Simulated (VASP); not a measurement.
## HBr: single point with PBEsol+D3(BJ)

Crystal: HBr.

```xyz
4
Lattice="3.0600 -2.7200 0.0000 3.0600 2.7200 0.0000 0.0000 0.0000 5.6140" Properties=species:S:1:pos:R:3 pbc="T T T"
H     3.0600   -2.3120    1.0049
H     3.0600    2.3120    3.8119
Br    3.0600   -1.3600    0.0000
Br    3.0600    1.3600    2.8070
```

```yaml
Program: VASP 6.6.1
Task: single point
Functional: PBEsol
Dispersion: D3(BJ)
Potentials_or_basis: VASP PAW PBE potentials, release 64 (H, Br)
Cutoff: 500 eV
k_mesh: 4 × 4 × 3
Occupations: gaussian, width 0.01 eV
Spin: no spin polarisation
```

The pressure is 2.1 GPa, the largest force is 1.827 eV/Å and the band gap on the k mesh is 4.62 eV, direct. The dispersion energy per atom is -0.087 eV.

Forces in eV/Å, atoms in the order of the input:
```
H    0.000 -1.265  1.319
H    0.000  1.265  1.319
Br   0.000  1.204 -1.319
Br   0.000 -1.204 -1.319
```

Stress tensor (GPa, compression positive):
```
-0.38  0.00  0.00
 0.00  3.18  0.00
 0.00  0.00  3.52
```

Levels at points of the mesh, in eV from the valence-band top:
```
           k point  band 4  band 5  band 6  band 7  band 8  band 9  band 10  band 11  band 12  band 13
(0.00, 0.00, 0.00)   -4.09   -0.66   -0.52   -0.46    0.00    4.62     6.24     6.85     8.03     9.66
(0.50, 0.00, 0.00)   -4.25   -1.50   -1.31   -0.50   -0.43    6.82     6.97     8.52     8.61     8.99
(0.50, 0.50, 0.00)   -4.54   -1.93   -1.07   -0.80   -0.64    5.33     5.44     6.73     7.82    11.79
```

Run time: 15 s on 1 thread of Intel(R) Xeon(R) Platinum 8375C CPU @ 2.90GHz (Ice Lake) (shared host), peak memory 0.19 GiB.

Caveat: three body term missing; the PAW data sets were made with another functional, which shifts forces and pressure a little.
